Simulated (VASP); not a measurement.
A run of VASP 6.6.1:

Contents of INCAR:

```
SYSTEM = CdTe
PREC = Accurate
ENCUT = 450
EDIFF = 1E-7
ISMEAR = 0
SIGMA = 0.02
LREAL = .False.
LASPH = .True.
ALGO = Normal
NELM = 100
ISIF = 2
LWAVE = .False.
LCHARG = .False.
```

Contents of KPOINTS:

```
k-points
0
Gamma
  6 6 6
```

POSCAR

```
CdTe
1.0
    0.0000000000      3.2050000000      3.2050000000
    3.2050000000      0.0000000000      3.2050000000
    3.2050000000      3.2050000000      0.0000000000
Te Cd
1 1
Direct
    0.7529420000      0.7511910000      0.7483340000
   -0.0026720000     -0.0025400000     -0.0028320000
```

Potentials or basis: VASP PAW PBE potentials, release 64 (Te, Cd).

Launch:

```sh
$ cat potpaw_PBE.64/Te/POTCAR potpaw_PBE.64/Cd/POTCAR > POTCAR
$ mpirun -np 1 vasp_std > vasp.out
```

Hardware: 1 thread of Intel(R) Xeon(R) Platinum 8488C (Sapphire Rapids), with other jobs on the host.

**Question.** Estimate the wall time of this run.

**Answer.** Wall time 75 s on 1 thread of Intel(R) Xeon(R) Platinum 8488C (Sapphire Rapids), on a shared host, peak memory 0.23 GiB. Counts: scf iterations 15, k points 112.
